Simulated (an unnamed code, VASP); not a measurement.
Si10C10Cl: VASP beside the unnamed code

```
Si C Cl
1.0
     6.16597    0.00000    0.00000
     0.00000    8.72000    0.00000
     0.00000    0.00000   21.66597
Si C Cl
20 20 2
Direct
  0.00000 0.00000 0.11539
  0.75000 0.25000 0.18654
  0.25000 0.25000 0.18654
  0.50000 0.00000 0.11539
  0.50058 0.00521 0.25671
  0.25222 0.25288 0.33159
  0.74851 0.25200 0.33235
  0.00010 0.00530 0.25668
  0.00263 0.02146 0.38833
  0.49883 0.02246 0.38887
  0.00000 0.50000 0.11539
  0.75000 0.75000 0.18654
  0.25000 0.75000 0.18654
  0.50000 0.50000 0.11539
  0.50186 0.50141 0.25807
  0.25151 0.75322 0.32572
  0.75090 0.74942 0.33051
  0.99807 0.50312 0.25649
  0.98887 0.52622 0.38901
  0.50975 0.50856 0.40152
  0.00000 0.37500 0.18654
  0.50000 0.37500 0.18654
  0.75000 0.12500 0.11539
  0.25000 0.12500 0.11539
  0.49902 0.37844 0.33104
  0.00163 0.37598 0.32959
  0.25035 0.12911 0.25828
  0.75024 0.12964 0.25863
  0.75144 0.11808 0.39891
  0.24992 0.12229 0.39806
  0.00000 0.87500 0.18654
  0.50000 0.87500 0.18654
  0.75000 0.62500 0.11539
  0.25000 0.62500 0.11539
  0.50097 0.87242 0.32818
  0.00101 0.87215 0.32754
  0.25029 0.62395 0.25761
  0.74944 0.62689 0.25787
  0.74914 0.62925 0.40073
  0.25121 0.62842 0.39885
  0.49153 0.39768 0.48566
  0.24414 0.76522 0.46178
```

Alike in both runs: task single point; functional PBEsol; k mesh 3 × 2 × 1; occupations gaussian, width 0.03 eV; no spin polarisation.

|  | VASP | unnamed code |
| --- | --- | --- |
| version | VASP 6.6.1 | unnamed code |
| potentials or method | VASP PAW PBE potentials, release 64 (Si, C, Cl) | scalar-relativistic, plane waves, PAW |
| plane-wave cutoff (eV) | 520 | 420 |
| valence electrons in the cell | 174 | 174 |

The unnamed code gave:

- rms of the force components (eV/Å): 0.723

Q: What did VASP give for the same quantities?

A: rms of the force components (eV/Å): 0.718.

VASP's potentials were made for PBE, not for PBEsol.

The k mesh is coarse, so the values compare programs but aren't converged.

Run times:

|  | VASP | unnamed code |
| --- | --- | --- |
| wall time | not given | 49 s |
| run on | 1 core | 4 threads |
| processor | Intel Xeon 8259CL | AMD EPYC (Zen 3) |
| launch command | `mpirun -np 1 vasp_std > vasp.out` | `dft run input.yaml --threads 4 --pin off --max-ram 8192MiB --backend cpu --events-out ev --progress --plain --runs-dir out` |

Each time is that of a single run on a host shared with other jobs, which can slow it. A run may also have computed things that aren't shown. The unnamed code was a development build.
